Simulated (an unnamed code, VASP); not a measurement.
TaN in VASP and in the unnamed code

```
CELL_PARAMETERS angstrom
2.93800 0.00000 0.00000
-1.46900 2.54438 0.00000
0.00000 0.00000 2.88300
ATOMIC_POSITIONS crystal
Ta 0.00000 0.00000 0.50000
N 0.66667 0.33333 0.00000
```

Alike in both runs: functional LDA; k mesh 10 × 10 × 9; occupations fermi-dirac, width 0.05 eV; no spin polarisation; Hubbard terms Ta d U = 1.0 eV.

|  | VASP | unnamed code |
| --- | --- | --- |
| version | VASP 6.6.1 | unnamed code |
| potentials or method | VASP PAW LDA potentials, release 64 (Ta_sv_GW, N_h) | unnamed-code PAW |
| plane-wave cutoff (eV) | 1330 | 420 |
| valence electrons in the cell | 18 | 18 |
| task | single point | band structure |

The unnamed code gave:

| Item | Value |
| --- | --- |
| gap on the k mesh at the Fermi level (eV) | none |
| pressure (GPa) | -10.8 |
| traceless stress, the component that is largest in VASP (GPa) | -1.24 |

Problem. Estimate VASP's values.

Solution. gap on the k mesh at the Fermi level (eV): none; pressure (GPa): -7.3; traceless stress, the component that is largest in VASP (GPa): -0.75.

LDA's correlation is that of Perdew and Zunger in VASP and of Perdew and Wang (1992) in the unnamed code. The programs project onto different local orbitals, so the same U acts differently, and such runs can settle in different states. A gap of «none» marks a metal or a gap that the smearing closes.

Spin-orbit coupling is off throughout.

Time and hardware:

- unnamed code: 3.5 s of wall time on 2 threads of an Arm Neoverse V2, started by `dft run input.yaml --threads 2 --pin off --max-ram 5632MiB --backend cpu --events-out ev --progress --plain --runs-dir out`.

Each run was timed once on a shared host, so it is rough. A time includes anything else that the run computed. The unnamed code was a development build. These times show the scale of the cost.
